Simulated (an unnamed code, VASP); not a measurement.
# Two plane-wave programs on BaS

```
Ba S
1.0
     0.00000    3.19375    3.19375
     3.19375    0.00000    3.19375
     3.19375    3.19375    0.00000
Ba S
1 1
Direct
  0.50000 0.50000 0.50000
  0.00000 0.00000 0.00000
```

Alike in both runs: task single point; functional PBE-based screened hybrid with a share of 0.25 of exact exchange and HFSCREEN = 0.4; k mesh 4 × 4 × 4; occupations gaussian, width 0.05 eV; no spin polarisation.

|  | VASP | unnamed code |
| --- | --- | --- |
| version | VASP 6.6.1 | unnamed code |
| potentials or method | VASP PAW PBE potentials, release 64 (Ba_sv, S) | scalar-relativistic, plane waves, PAW |
| plane-wave cutoff (eV) | 520 | 420 |
| valence electrons in the cell | 16 | 16 |

```csv
,VASP,unnamed code,unnamed code less VASP
gap on the k mesh at the Fermi level (eV),2.65,2.74,+0.091
least direct gap on the mesh (eV),2.79,2.85,+0.064
pressure (GPa),1.1,0.5,-0.54
```

VASP's potentials were made for PBE, not for PBE-based screened hybrid. The unnamed code's warnings: stress exchange threshold loose, stress scf threshold loose.

The k mesh is coarse, so the values compare programs but aren't converged. Spin-orbit coupling is off throughout.

Cost of the runs:

|  | VASP | unnamed code |
| --- | --- | --- |
| wall time | not given | 7.9 s |
| run on | 1 core | 4 threads |
| processor | AMD EPYC 7R13 (Zen 3) | Arm Neoverse V1 |
| launch command | `mpirun -np 1 vasp_std > vasp.out` | `dft run input.yaml --threads 4 --pin off --max-ram 8192MiB --backend cpu --events-out ev --progress --plain --runs-dir out` |

Each time is that of a single run on a host shared with other jobs, which can slow it. A run may also have computed things that aren't shown. The unnamed code was a development build. These times show the scale of the cost.
